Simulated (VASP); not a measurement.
# Au (Fm-3m) in VASP: single point with r2SCAN

Aim: the single point of Au with r2SCAN.

Everything below comes from runs of VASP 6.6.1. Logs are shortened: lines on timing, memory, paths and dates and some standing lists are left out, and cuts for length are marked.

**1. The cell of the first run**

It takes space group Fm-3m (No. 225, cubic). The conventional cell has a = 4.084 Å, b = 4.084 Å, c = 4.084 Å, α = 90.00°, β = 90.00°, γ = 90.00°. Au (site symmetry m-3m) has 12 Au at 2.89 Å within 3.8 Å.

**2. Single point, r2SCAN**

File POSCAR:

```
Au
1.0
    0.0000000000      2.0418614720      2.0418614720
    2.0418614720      0.0000000000      2.0418614720
    2.0418614720      2.0418614720      0.0000000000
Au
1
Direct
    0.0000000000      0.0000000000      0.0000000000
```

File INCAR.step1:

```
  PREC = Accurate
  ENCUT = 550
  ISMEAR = 0
  SIGMA = 0.1
  LREAL = False
  LASPH = True
  NELM = 120
  NBANDS = 12
  GGA = PE
  ALGO = Normal
  EDIFF = 1E-5
  LWAVE = True
  LCHARG = False
  GGA_COMPAT = False
```

File INCAR.step2:

```
  PREC = Accurate
  ENCUT = 550
  EDIFF = 1E-6
  ISMEAR = 0
  SIGMA = 0.1
  LREAL = False
  LASPH = True
  NELM = 120
  ALGO = Normal
  ISIF = 2
  LWAVE = False
  LCHARG = True
  METAGGA = R2SCAN
  LMIXTAU = True
  LELF = True
  LVHAR = True
  NBANDS = 12
  ISTART = 1
  GGA_COMPAT = False
```

File KPOINTS:

```
Automatic mesh
0
Gamma
  18 18 18
```

Potentials or basis: VASP PAW PBE potentials, release 64 (Au).

The run is started by

```bash
$ cat potpaw_PBE.64/Au/POTCAR > POTCAR
$ cp INCAR.step1 INCAR
$ mpirun -np 1 vasp_std > vasp.out
$ cp INCAR.step2 INCAR
$ mpirun -np 1 vasp_std > vasp.out
```

OUTCAR:

```text
PREC = Accurate
   ENCUT = 550
   EDIFF = 1E-6
   ISMEAR = 0
   LREAL = False
   LASPH = True
   NELM = 120
   ISIF = 2
   METAGGA = R2SCAN
   ISTART = 1

 ion  position               nearest neighbor table
   1  0.000  0.000  0.000-

  LATTYP: Found a face centered cubic cell.
 ALAT       =     4.0837229440

  Lattice vectors:

 A1 = (   0.0000000000,   2.0418614720,   2.0418614720)
 A2 = (   2.0418614720,   0.0000000000,   2.0418614720)
 A3 = (   2.0418614720,   2.0418614720,   0.0000000000)

Analysis of symmetry for initial positions (statically):
=====================================================================
 Subroutine PRICEL returns:
 Original cell was already a primitive cell.

 Routine SETGRP: Setting up the symmetry group for a
 face centered cubic supercell.

 Subroutine GETGRP returns: Found 48 space group operations
 (whereof 48 operations were pure point group operations)
 out of a pool of 48 trial point group operations.

The static configuration has the point symmetry O_h .

Analysis of symmetry for dynamics (positions and initial velocities):
=====================================================================
 Subroutine PRICEL returns:
 Original cell was already a primitive cell.

 Routine SETGRP: Setting up the symmetry group for a
 face centered cubic supercell.

 Subroutine GETGRP returns: Found 48 space group operations
 (whereof 48 operations were pure point group operations)
 out of a pool of 48 trial point group operations.

The dynamic configuration has the point symmetry O_h .

 Subroutine INISYM returns: Found 48 space group operations
 (whereof 48 operations are pure point group operations),
 and found     1 'primitive' translations

----------------------------------------------------------------------------------------

                                     Primitive cell

  volume of cell :      17.0259

  direct lattice vectors                    reciprocal lattice vectors
     0.000000000  2.041861472  2.041861472    -0.244874595  0.244874595  0.244874595
     2.041861472  0.000000000  2.041861472     0.244874595 -0.244874595  0.244874595
     2.041861472  2.041861472  0.000000000     0.244874595  0.244874595 -0.244874595

  length of vectors
     2.887628186  2.887628186  2.887628186     0.424135239  0.424135239  0.424135239

  position of ions in fractional coordinates (direct lattice)
     0.000000000  0.000000000  0.000000000

  ion indices of the primitive-cell ions
   primitive index   ion index
                 1           1

----------------------------------------------------------------------------------------

 KPOINTS: Automatic mesh

Automatic generation of k-mesh.
 Grid dimensions read from file:
 generate k-points for:   18   18   18

 Generating k-lattice:

  Cartesian coordinates                     Fractional coordinates (reciprocal lattice)
    -0.013604144  0.013604144  0.013604144     0.055555556  0.000000000  0.000000000
     0.013604144 -0.013604144  0.013604144     0.000000000  0.055555556  0.000000000
     0.013604144  0.013604144 -0.013604144     0.000000000  0.000000000  0.055555556

  Length of vectors
     0.023563069  0.023563069  0.023563069

  Shift w.r.t. Gamma in fractional coordinates (k-lattice)
     0.000000000  0.000000000  0.000000000

 Subroutine IBZKPT returns following result:
 ===========================================

 Found    195 irreducible k-points:

 Following reciprocal coordinates:
            Coordinates               Weight
  0.000000  0.000000  0.000000      1.000000
  0.055556  0.000000  0.000000      8.000000
  0.111111  0.000000  0.000000      8.000000
  0.166667  0.000000  0.000000      8.000000
  0.222222  0.000000  0.000000      8.000000
  0.277778  0.000000  0.000000      8.000000
[... 16 lines left out ...]
 -0.277778  0.055556  0.000000     24.000000
 -0.222222  0.055556  0.000000     24.000000
 [... further k-points ...]
   k-points           NKPTS =    195   k-points in BZ     NKDIM =    195   number of bands    NBANDS=     12
   number of dos      NEDOS =    301   number of ions     NIONS =      1
   total plane-waves  NPLWV =  13824
   dimension x,y,z NGX =    24 NGY =   24 NGZ =   24
   dimension x,y,z NGXF=    48 NGYF=   48 NGZF=   48
   ions per type =               1
   NGX,Y,Z   is equivalent  to a cutoff of  13.82, 13.82, 13.82 a.u.
   NGXF,Y,Z  is equivalent  to a cutoff of  27.63, 27.63, 27.63 a.u.
 SYSTEM =  unknown system
   PREC   = accura    normal or accurate (medium, high low for compatibility)
   ISTART =      1    job   : 0-new  1-cont  2-samecut
   ICHARG =      0    charge: 1-file 2-atom 10-const
   ISPIN  =      1    spin polarized calculation?
   LNONCOLLINEAR =      F non collinear calculations
   LSORBIT =      F    spin-orbit coupling
   LASPH  =      T    aspherical Exc in radial PAW
   ENCUT  =  550.0 eV  40.42 Ry    6.36 a.u.   5.52  5.52  5.52*2*pi/ulx,y,z
   NELM   =    120;   NELMIN=  2; NELMDL=  0     # of ELM steps
   EDIFF  = 0.1E-05   stopping-criterion for ELM
   LREAL  =      F    real-space projection
   EDIFFG = 0.1E-04   stopping-criterion for IOM
   NSW    =      0    number of steps for IOM
   IBRION =     -1    ionic relax: 0-MD 1-quasi-New 2-CG
   NFREE  =      0    steps in history (QN), initial steepest desc. (CG)
   ISIF   =      2    stress and relaxation
   ISYM   =      2    0-nonsym 1-usesym 2-fastsym
   POTIM  = 0.5000    time-step for ionic-motion
   TEBEG  =    0.0;   TEEND  =   0.0 temperature during run
   PSTRESS=    0.0 pullay stress
   NELECT =      11.0000    total number of electrons
   NUPDOWN=      -1.0000    fix difference up-down
   EMIN   =  10.00;   EMAX   =-10.00  energy-range for DOS
   EFERMI =   0.00;   METHOD = LEGACY
   ISMEAR =     0;   SIGMA  =   0.10  broadening in eV -4-tet -1-fermi 0-gaus
   EFERMI_NEDOS =   21; number of points for ismear=-14 and -15
   IALGO  =     38    algorithm
   IMIX   =      4    mixing-type and parameters
     AMIX     =   0.40;   BMIX     =  1.00
     AMIX_MAG =   1.60;   BMIX_MAG =  1.00
  volume/ion in A,a.u.               =      17.03       114.90
  Fermi-wavevector in a.u.,A,eV,Ry     =   1.415260  2.674453 27.251923  2.002960
  Thomas-Fermi vector in A             =   2.536717
   LORBIT       =      0    0 simple, 1 ext, 2 COOP (PROOUT), +10 PAW based schemes
   METAGGA = R2SCAN    functional components
   LHFCALC =     F    Hartree Fock is set to
   AEXX    =    0.0000 exact exchange contribution
   IVDW    =     0    specifies the selected vdW correction
   LEPSILON=     F    determine dielectric tensor
   LRPA    =     F    only Hartree local field effects (RPA)
 non-spin polarized calculation
 Gauss-broadening in eV      SIGMA  =   0.10
  energy-cutoff  :      550.00
  volume of cell :       17.03
 maximum number of plane-waves:       531
 NGX is ok and might be reduce to    24
   NGX = 11   NGY = 11   NGZ = 11

 number of electron      11.0000000 magnetization

 Free energy of the ion-electron system (eV)
  ---------------------------------------------------
  ext. energy  EPLUGINS =         0.00000000
  ---------------------------------------------------
  free energy    TOTEN  =       -50.58751558 eV

  energy without entropy =      -50.58630400  energy(sigma->0) =      -50.58690979

 E-fermi :   9.3186     XC(G=0): -13.6358

 val. band max:        9.3067176450   @ k =   0.5000   0.2778   0.1111
 cond. band min:       9.3422309081   @ k =   0.5000   0.1667   0.0556
 fundamental gap:      0.0355132630
 Fermi energy:         9.3185582597

 k-point     1 :       0.0000    0.0000    0.0000
  band No.  band energies     occupation
      1      -0.7633      2.00000
      2       4.3879      2.00000
      3       4.3879      2.00000
      4       4.3879      2.00000
      5       5.9242      2.00000
      6       5.9242      2.00000
      7      24.6601      0.00000
      8      28.7644      0.00000
      9      28.7644      0.00000
     10      28.7644      0.00000
     11      34.0500      0.00000
     12      38.5150      0.00000

 k-point     2 :       0.0556    0.0000    0.0000
  band No.  band energies     occupation
      1      -0.6511      2.00000
      2       4.3520      2.00000
      3       4.4267      2.00000
      4       4.4267      2.00000
      5       5.9068      2.00000
      6       5.9068      2.00000
      7      24.7901      0.00000
      8      28.0369      0.00000
      9      28.8946      0.00000
     10      28.8946      0.00000
     11      34.6512      0.00000
     12      37.1843      0.00000

 k-point     3 :       0.1111    0.0000    0.0000
  band No.  band energies     occupation
      1      -0.3240      2.00000
      2       4.2619      2.00000
      3       4.5277      2.00000
      4       4.5277      2.00000
      5       5.8721      2.00000
      6       5.8721      2.00000
      7      25.0741      0.00000
      8      26.5190      0.00000
      9      29.2615      0.00000
     10      29.2615      0.00000
     11      34.2475      0.00000
     12      36.5234      0.00000
[... 286 lines left out ...]
 k-point    23 :      -0.2778    0.0556    0.0000
  band No.  band energies     occupation
      1       1.5504      2.00000
      2       4.4783      2.00000
      3       4.6576      2.00000
      4       4.6888      2.00000
      5       6.1343      2.00000
      6       6.6895      2.00000
      7      19.2042      0.00000
      8      25.3936      0.00000
      9      28.0861      0.00000
     10      30.7987      0.00000
     11      31.9660      0.00000
     12      33.4566      0.00000

 k-point    24 :      -0.2222    0.0556    0.0000
  band No.  band energies     occupation
      1       1.0783      2.00000
      2       4.1487      2.00000
      3       4.7036      2.00000
      4       4.7367      2.00000
      5       5.8389      2.00000
      6       6.3378      2.00000
      7      21.5034      0.00000
      8      25.7763      0.00000
      9      28.7138      0.00000
     10      31.1762      0.00000
     11      31.6936      0.00000
     12      33.2333      0.00000

 [... further k-points ...]
[... 5 lines left out ...]
  --------------------------------------------------------------------------------------
  -------------------------------------------------------------------------------------
  Total        0.5739191      0.5739191      0.5739191      0.0000000      0.0000000     -0.0000000
  in kB       54.0072974     54.0072974     54.0072974      0.0000000      0.0000000     -0.0000000
  external PRESSURE =      54.0072974 kB  Pullay stress =       0.0000000 kB

 VOLUME and BASIS-vectors are now :
 -----------------------------------------------------------------------------
  energy-cutoff  :      550.00
  volume of cell :       17.03
      direct lattice vectors                 reciprocal lattice vectors
     0.000000000  2.041861472  2.041861472    -0.244874595  0.244874595  0.244874595
     2.041861472  0.000000000  2.041861472     0.244874595 -0.244874595  0.244874595
     2.041861472  2.041861472  0.000000000     0.244874595  0.244874595 -0.244874595

 POSITION                                       TOTAL-FORCE (eV/Angst)
 -----------------------------------------------------------------------------------
      0.00000      0.00000      0.00000         0.000000      0.000000     -0.000000
 -----------------------------------------------------------------------------------
    total drift:                               -0.000000      0.000000     -0.000000

  FREE ENERGIE OF THE ION-ELECTRON SYSTEM (eV)
  ---------------------------------------------------
  free  energy   TOTEN  =       -50.5875155782 eV

  energy  without entropy=      -50.5863040008  energy(sigma->0) =      -50.58690979
```

Run time: 99 s. Hardware: 1 thread of Intel Xeon 8481C, shared host; peak memory 0.18 GiB.

Results:

| Item | Value |
| --- | --- |
| Free energy | -50.5875 eV |
| Pressure | 5.4 GPa |
| Band gap on the k mesh | zero (an odd number of electrons rules out a gap without spin polarisation) |

Levels at points of the mesh, in eV from the Fermi level:
```csv
k point,band 4,band 5,band 6,band 7,band 8,band 9
"(0.00, 0.00, 0.00)",-4.93,-3.39,-3.39,15.34,19.45,19.45
"(0.50, 0.00, 0.00)",-2.14,-2.14,-0.78,3.21,14.83,17.96
"(0.50, 0.50, 0.00)",-1.80,-1.80,1.20,6.04,10.55,10.55
```

Caveat: the cell stands under pressure; the PAW data sets were made with another functional, which shifts forces and pressure a little; spin-orbit coupling is left out, which moves the levels of the heavy elements.

The gap in the log of VASP goes by the Fermi energy; the results here count the filled bands.